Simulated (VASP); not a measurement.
# H2 in VASP: a series of runs

H2 is run at these levels: LDA; tasks: single point.

Program: VASP 6.6.1. These are calculated values, not measurements. Logs are shortened: lines on timing, memory, paths and dates and some standing lists are left out, and cuts for length are marked.

## 1. The cell of the first run

The cell holds a molecule in a box, 2 atoms: a = 10.000 Å, b = 10.300 Å, c = 10.600 Å, α = 90.00°, β = 90.00°, γ = 90.00°.

## 2. Single point, LDA

File INCAR:

```
SYSTEM = H
ALGO = Normal
EDIFF = 1E-6
ENCUT = 400
GGA = CA
GGA_COMPAT = .FALSE.
ISIF = 2
ISMEAR = 0
LASPH = .TRUE.
LCHARG = .FALSE.
LREAL = .FALSE.
LWAVE = .FALSE.
NBANDS = 8
NELM = 120
NELMDL = -8
PREC = Accurate
SIGMA = 0.01
```

File KPOINTS:

```
k-points
0
G
  1 1 1
  0 0 0
```

File POSCAR:

```
H
1.0
   10.0000000000      0.0000000000      0.0000000000
    0.0000000000     10.3000000000      0.0000000000
    0.0000000000      0.0000000000     10.6000000000
H
2
Direct
    0.5000000000      0.4854368932      0.4346567170
    0.5000000000      0.4854368932      0.5087395094
```

Potentials or basis: VASP PAW LDA potentials, release 64 (H).

Launch:

```
$ cat potpaw_LDA.64/H/POTCAR > POTCAR
$ mpirun -np 1 vasp_gam > vasp.out
```

OUTCAR:

```text
SYSTEM = H
   EDIFF = 1E-6
   ENCUT = 400
   GGA = CA
   ISIF = 2
   ISMEAR = 0
   LASPH = .TRUE.
   LREAL = .FALSE.
   NELM = 120
   NELMDL = -8
   PREC = Accurate

 ion  position               nearest neighbor table
   1  0.500  0.485  0.435-   2 0.79
   2  0.500  0.485  0.509-   1 0.79

  LATTYP: Found a simple orthorhombic cell.
 ALAT       =    10.0000000000
 B/A-ratio  =     1.0300000000
 C/A-ratio  =     1.0600000000

  Lattice vectors:

 A1 = (  10.0000000000,   0.0000000000,   0.0000000000)
 A2 = (   0.0000000000,  10.3000000000,   0.0000000000)
 A3 = (   0.0000000000,   0.0000000000,  10.6000000000)

Analysis of symmetry for initial positions (statically):
=====================================================================
 Subroutine PRICEL returns:
 Original cell was already a primitive cell.

 Routine SETGRP: Setting up the symmetry group for a
 simple orthorhombic supercell.

 Subroutine GETGRP returns: Found  8 space group operations
 (whereof  2 operations were pure point group operations)
 out of a pool of  8 trial point group operations.

The static configuration has the point symmetry C_1h.
 The point group associated with its full space group is D_2h.

Analysis of symmetry for dynamics (positions and initial velocities):
=====================================================================
 Subroutine PRICEL returns:
 Original cell was already a primitive cell.

 Routine SETGRP: Setting up the symmetry group for a
 simple orthorhombic supercell.

 Subroutine GETGRP returns: Found  8 space group operations
 (whereof  2 operations were pure point group operations)
 out of a pool of  8 trial point group operations.

The dynamic configuration has the point symmetry C_1h.
 The point group associated with its full space group is D_2h.

 Subroutine INISYM returns: Found  8 space group operations
 (whereof  2 operations are pure point group operations),
 and found     1 'primitive' translations

----------------------------------------------------------------------------------------

                                     Primitive cell

  volume of cell :    1091.8000

  direct lattice vectors                    reciprocal lattice vectors
    10.000000000  0.000000000  0.000000000     0.100000000  0.000000000  0.000000000
     0.000000000 10.300000000  0.000000000     0.000000000  0.097087379  0.000000000
     0.000000000  0.000000000 10.600000000     0.000000000  0.000000000  0.094339623

  length of vectors
    10.000000000 10.300000000 10.600000000     0.100000000  0.097087379  0.094339623

  position of ions in fractional coordinates (direct lattice)
     0.500000000  0.485436893  0.434656717
     0.500000000  0.485436893  0.508739509

  ion indices of the primitive-cell ions
   primitive index   ion index
                 1           1
                 2           2

----------------------------------------------------------------------------------------

 KPOINTS: k-points

Automatic generation of k-mesh.
 Grid dimensions read from file:
 generate k-points for:    1    1    1

 Generating k-lattice:

  Cartesian coordinates                     Fractional coordinates (reciprocal lattice)
     0.100000000  0.000000000  0.000000000     1.000000000  0.000000000  0.000000000
     0.000000000  0.097087379  0.000000000     0.000000000  1.000000000  0.000000000
     0.000000000  0.000000000  0.094339623     0.000000000  0.000000000  1.000000000

  Length of vectors
     0.100000000  0.097087379  0.094339623

  Shift w.r.t. Gamma in fractional coordinates (k-lattice)
     0.000000000  0.000000000  0.000000000

 Subroutine IBZKPT returns following result:
 ===========================================

 Found      1 irreducible k-points:

 Following reciprocal coordinates:
            Coordinates               Weight
  0.000000  0.000000  0.000000      1.000000
   k-points           NKPTS =      1   k-points in BZ     NKDIM =      1   number of bands    NBANDS=      8
   number of dos      NEDOS =    301   number of ions     NIONS =      2
   total plane-waves  NPLWV = 343000
   dimension x,y,z NGX =    70 NGY =   70 NGZ =   70
   dimension x,y,z NGXF=   140 NGYF=  140 NGZF=  140
   ions per type =               2
   NGX,Y,Z   is equivalent  to a cutoff of  11.64, 11.30, 10.98 a.u.
   NGXF,Y,Z  is equivalent  to a cutoff of  23.27, 22.60, 21.96 a.u.
 SYSTEM =  H
   PREC   = accura    normal or accurate (medium, high low for compatibility)
   ISTART =      0    job   : 0-new  1-cont  2-samecut
   ICHARG =      2    charge: 1-file 2-atom 10-const
   ISPIN  =      1    spin polarized calculation?
   LNONCOLLINEAR =      F non collinear calculations
   LSORBIT =      F    spin-orbit coupling
   LASPH  =      T    aspherical Exc in radial PAW
   ENCUT  =  400.0 eV  29.40 Ry    5.42 a.u.  16.31 16.80 17.29*2*pi/ulx,y,z
   NELM   =    120;   NELMIN=  2; NELMDL= -8     # of ELM steps
   EDIFF  = 0.1E-05   stopping-criterion for ELM
   LREAL  =      F    real-space projection
   EDIFFG = 0.1E-04   stopping-criterion for IOM
   NSW    =      0    number of steps for IOM
   IBRION =     -1    ionic relax: 0-MD 1-quasi-New 2-CG
   NFREE  =      0    steps in history (QN), initial steepest desc. (CG)
   ISIF   =      2    stress and relaxation
   ISYM   =      2    0-nonsym 1-usesym 2-fastsym
   POTIM  = 0.5000    time-step for ionic-motion
   TEBEG  =    0.0;   TEEND  =   0.0 temperature during run
   PSTRESS=    0.0 pullay stress
   NELECT =       2.0000    total number of electrons
   NUPDOWN=      -1.0000    fix difference up-down
   EMIN   =  10.00;   EMAX   =-10.00  energy-range for DOS
   EFERMI =   0.00;   METHOD = LEGACY
   ISMEAR =     0;   SIGMA  =   0.01  broadening in eV -4-tet -1-fermi 0-gaus
   EFERMI_NEDOS =   21; number of points for ismear=-14 and -15
   IALGO  =     38    algorithm
   IMIX   =      4    mixing-type and parameters
     AMIX     =   0.40;   BMIX     =  1.00
     AMIX_MAG =   1.60;   BMIX_MAG =  1.00
  volume/ion in A,a.u.               =     545.90      3683.92
  Fermi-wavevector in a.u.,A,eV,Ry     =   0.200311  0.378532  0.545924  0.040124
  Thomas-Fermi vector in A             =   0.954346
   LORBIT       =      0    0 simple, 1 ext, 2 COOP (PROOUT), +10 PAW based schemes
   GGA     = CA    functional components
   LHFCALC =     F    Hartree Fock is set to
   AEXX    =    0.0000 exact exchange contribution
   IVDW    =     0    specifies the selected vdW correction
   LEPSILON=     F    determine dielectric tensor
   LRPA    =     F    only Hartree local field effects (RPA)
 non-spin polarized calculation
 Gauss-broadening in eV      SIGMA  =   0.01
  energy-cutoff  :      400.00
  volume of cell :     1091.80
 maximum number of plane-waves:      9924
 NGX is ok and might be reduce to    70

 number of electron       2.0000002 magnetization

 Free energy of the ion-electron system (eV)
  ---------------------------------------------------
  ext. energy  EPLUGINS =         0.00000000
  ---------------------------------------------------
  free energy    TOTEN  =        -6.68128546 eV

  energy without entropy =       -6.68128546  energy(sigma->0) =       -6.68128546

 E-fermi :  -9.9604     XC(G=0):  -0.3391

 val. band max:      -10.0280551050   @ k =   0.0000   0.0000   0.0000
 cond. band min:      -0.1279303443   @ k =   0.0000   0.0000   0.0000
 fundamental gap:      9.9001247608
 Fermi energy:        -9.9604283234

 k-point     1 :       0.0000    0.0000    0.0000
  band No.  band energies     occupation
      1     -10.0281      2.00000
      2      -0.1279      0.00000
      3       0.2513      0.00000
      4       0.9313      0.00000
      5       0.9890      0.00000
      6       1.2353      0.00000
      7       1.3142      0.00000
      8       1.4018      0.00000

------------------------ aborting loop because EDIFF is reached ----------------------------------------

  FORCE on cell =-STRESS in cart. coord.  units (eV):
  Direction    XX          YY          ZZ          XY          YZ          ZX
  --------------------------------------------------------------------------------------
  -------------------------------------------------------------------------------------
  Total       -0.1112287     -0.1137248     -0.5814037      0.0000000      0.0000000      0.0000000
  in kB       -0.1632242     -0.1668871     -0.8531891      0.0000000      0.0000000      0.0000000
  external PRESSURE =      -0.3944335 kB  Pullay stress =       0.0000000 kB

 VOLUME and BASIS-vectors are now :
 -----------------------------------------------------------------------------
  energy-cutoff  :      400.00
  volume of cell :     1091.80
      direct lattice vectors                 reciprocal lattice vectors
    10.000000000  0.000000000  0.000000000     0.100000000  0.000000000  0.000000000
     0.000000000 10.300000000  0.000000000     0.000000000  0.097087379  0.000000000
     0.000000000  0.000000000 10.600000000     0.000000000  0.000000000  0.094339623

 POSITION                                       TOTAL-FORCE (eV/Angst)
 -----------------------------------------------------------------------------------
      5.00000      5.00000      4.60736         0.000000      0.000000      0.560952
      5.00000      5.00000      5.39264         0.000000      0.000000     -0.560952
 -----------------------------------------------------------------------------------
    total drift:                                0.000000     -0.000003      0.000003

  FREE ENERGIE OF THE ION-ELECTRON SYSTEM (eV)
  ---------------------------------------------------
  free  energy   TOTEN  =        -6.6812854561 eV

  energy  without entropy=       -6.6812854561  energy(sigma->0) =       -6.68128546
```

Run time: 15 s. Hardware: 1 thread of Intel Xeon (Emerald Rapids), shared host; peak memory 0.46 GiB.

Results:

```yaml
Free_energy: -6.6813 eV
Largest_force: 0.561 eV/Å
Gap_between_the_frontier_levels: 9.90 eV
```

Forces on the atoms (eV/Å):
```
H    0.000  0.000  0.561
H    0.000  0.000 -0.561
```

## 3. Single point, LDA

File INCAR:

```
SYSTEM = H
ALGO     = Normal         ! electronic algorithm
EDIFF    = 1E-6           ! SCF threshold, eV
ENCUT    = 400            ! plane-wave cutoff, eV
GGA_COMPAT= .FALSE.      
ISIF     = 2              ! what is computed and relaxed
ISMEAR   = 0              ! smearing method
LASPH    = .TRUE.         ! aspherical terms in the spheres
LCHARG   = .FALSE.        ! write CHGCAR
LREAL    = .FALSE.        ! projectors in reciprocal space
LWAVE    = .FALSE.        ! write WAVECAR
NBANDS   = 8              ! bands
NELM     = 120            ! most SCF steps
NELMDL   = -8           
PREC     = Accurate       ! precision mode
SIGMA    = 0.01           ! smearing width, eV
```

KPOINTS is that of step 2.

File POSCAR:

```
H
1.0
   10.0000000000      0.0000000000      0.0000000000
    0.0000000000     10.3000000000      0.0000000000
    0.0000000000      0.0000000000     10.6000000000
H
2
Direct
    0.5000000000      0.4854368932      0.4356001132
    0.5000000000      0.4854368932      0.5077961132
```

Potentials or basis: VASP PAW LDA potentials, release 64 (H).

Launch:

```
$ cat potpaw_LDA.64/H/POTCAR > POTCAR
$ mpirun -np 1 vasp_gam > vasp.out
```

OUTCAR:

```text
SYSTEM = H
   EDIFF = 1E-6
   ENCUT = 400
   ISIF = 2
   ISMEAR = 0
   LASPH = .TRUE.
   LREAL = .FALSE.
   NELM = 120
   NELMDL = -8
   PREC = Accurate

 ion  position               nearest neighbor table
   1  0.500  0.485  0.436-   2 0.77
   2  0.500  0.485  0.508-   1 0.77

  LATTYP: Found a simple orthorhombic cell.
 ALAT       =    10.0000000000
 B/A-ratio  =     1.0300000000
 C/A-ratio  =     1.0600000000

  Lattice vectors:

[... 172 lines left out ...]
      7       1.3149      0.00000
      8       1.4028      0.00000

------------------------ aborting loop because EDIFF is reached ----------------------------------------

  FORCE on cell =-STRESS in cart. coord.  units (eV):
  Direction    XX          YY          ZZ          XY          YZ          ZX
  --------------------------------------------------------------------------------------
  -------------------------------------------------------------------------------------
  Total       -0.1128371     -0.1153162     -0.1120956     -0.0000000     -0.0000000      0.0000000
  in kB       -0.1655843     -0.1692224     -0.1644962     -0.0000000     -0.0000000      0.0000000
  external PRESSURE =      -0.1664343 kB  Pullay stress =       0.0000000 kB

 VOLUME and BASIS-vectors are now :
 -----------------------------------------------------------------------------
  energy-cutoff  :      400.00
  volume of cell :     1091.80
      direct lattice vectors                 reciprocal lattice vectors
    10.000000000  0.000000000  0.000000000     0.100000000  0.000000000  0.000000000
     0.000000000 10.300000000  0.000000000     0.000000000  0.097087379  0.000000000
     0.000000000  0.000000000 10.600000000     0.000000000  0.000000000  0.094339623

 POSITION                                       TOTAL-FORCE (eV/Angst)
 -----------------------------------------------------------------------------------
      5.00000      5.00000      4.61736         0.000000      0.000000     -0.040165
      5.00000      5.00000      5.38264         0.000000      0.000000      0.040165
 -----------------------------------------------------------------------------------
    total drift:                                0.000000     -0.000004      0.000003

  FREE ENERGIE OF THE ION-ELECTRON SYSTEM (eV)
  ---------------------------------------------------
  free  energy   TOTEN  =        -6.6866185219 eV

  energy  without entropy=       -6.6866185219  energy(sigma->0) =       -6.68661852
```

OSZICAR:

```text
N       E                     dE             d eps       ncg     rms          rms(c)
DAV:   1     0.756979691822E+00    0.75698E+00   -0.48819E+02    16   0.109E+02
DAV:   2    -0.728458862529E+01   -0.80416E+01   -0.80416E+01    24   0.256E+01
DAV:   3    -0.740459989041E+01   -0.12001E+00   -0.12001E+00    24   0.547E+00
[... 13 lines left out ...]
DAV:  17    -0.668656872155E+01   -0.33417E-04   -0.13154E-06    16   0.311E-03    0.138E-03
DAV:  18    -0.668661138124E+01   -0.42660E-04   -0.16219E-06    16   0.349E-03    0.293E-04
DAV:  19    -0.668661631529E+01   -0.49340E-05   -0.10634E-07    16   0.929E-04    0.261E-04
DAV:  20    -0.668661764869E+01   -0.13334E-05   -0.63813E-08    16   0.644E-04    0.938E-05
DAV:  21    -0.668661852189E+01   -0.87320E-06   -0.26127E-08    16   0.429E-04
   1 F= -.66866185E+01 E0= -.66866185E+01  d E =-.369914E-22
```

stdout:

```text
POSCAR found type information on POSCAR H
 POSCAR found :  1 types and       2 ions
 scaLAPACK will be used
 LDA part: xc-table for (Slater(with rela. corr.)+CA(PZ))
 , standard interpolation
 POSCAR, INCAR and KPOINTS ok, starting setup
 FFT: planning ... GRIDC
 FFT: planning ... GRID_SOFT
 FFT: planning ... GRID
 WAVECAR not read
 entering main loop
```

Run time: 21 s. Hardware: 1 thread of Intel Xeon (Emerald Rapids), shared host; peak memory 0.45 GiB.

Results:

| Quantity | Value |
| --- | --- |
| Free energy | -6.6866 eV |
| Largest force | 0.040 eV/Å |
| Gap between the frontier levels | 9.99 eV |

Forces in eV/Å, atoms in the order of the input:
```
H    0.000  0.000 -0.040
H    0.000  0.000  0.040
```

## 4. Single point, LDA

File INCAR:

```
SYSTEM = H
PREC     = Accurate       ! precision mode
ENCUT    = 400            ! plane-wave cutoff, eV
EDIFF    = 1E-6           ! SCF threshold, eV
ISMEAR   = 0              ! smearing method
SIGMA    = 0.01           ! smearing width, eV
LREAL    = .FALSE.        ! projectors in reciprocal space
LASPH    = .TRUE.         ! aspherical terms in the spheres
NELM     = 120            ! most SCF steps
ALGO     = Normal         ! electronic algorithm
ISIF     = 2              ! what is computed and relaxed
LWAVE    = .FALSE.        ! write WAVECAR
LCHARG   = .TRUE.         ! write CHGCAR
GGA      = CA             ! functional
LELF     = .TRUE.         ! ELF
LVHAR    = .TRUE.       
NBANDS   = 8              ! bands
GGA_COMPAT= .FALSE.      
NELMDL   = -8
```

File KPOINTS:

```
Automatic mesh
0
G
  1 1 1
  0 0 0
```

File POSCAR:

```
H
1.0
   10.0000000000      0.0000000000      0.0000000000
    0.0000000000     10.3000000000      0.0000000000
    0.0000000000      0.0000000000     10.6000000000
H
2
Direct
    0.5000000000      0.4854368932      0.4365435094
    0.5000000000      0.4854368932      0.5068527170
```

Launch:

```
$ cat potpaw_LDA.64/H/POTCAR > POTCAR
$ mpirun -np 1 vasp_gam > vasp.out
```

Wall time 24 s (1 thread of Intel Xeon (Emerald Rapids), shared host); peak memory 0.45 GiB.

It converged, with:

```
Free energy                     : -6.6791 eV
Largest force                   : 0.722 eV/Å
Gap between the frontier levels : 10.09 eV
```

Forces in eV/Å, atoms in the order of the input:
```
H    0.000  0.000 -0.722
H    0.000  0.000  0.722
```

Levels at points of the mesh, in eV from the valence-band top:
```
           k point  band 1  band 2  band 3  band 4  band 5  band 6
(0.00, 0.00, 0.00)    0.00   10.09   10.59   11.16   11.22   11.45
```

## 5. The runs side by side

| cell | gap on the mesh (eV) | largest force (eV/Å) |
| --- | --- | --- |
| as given, atomic positions A | 9.90 | 0.56 |
| as given, atomic positions B | 9.99 | 0.04 |
| as given, atomic positions C | 10.09 | 0.72 |

Alike in all rows: task single point; level LDA; potentials or basis VASP PAW LDA potentials, release 64 (H); no spin polarisation; k mesh 1 × 1 × 1; cutoff (eV) 400; smearing gaussian 0.01 eV.

Absolute energies hang on the potentials; compare differences alone.
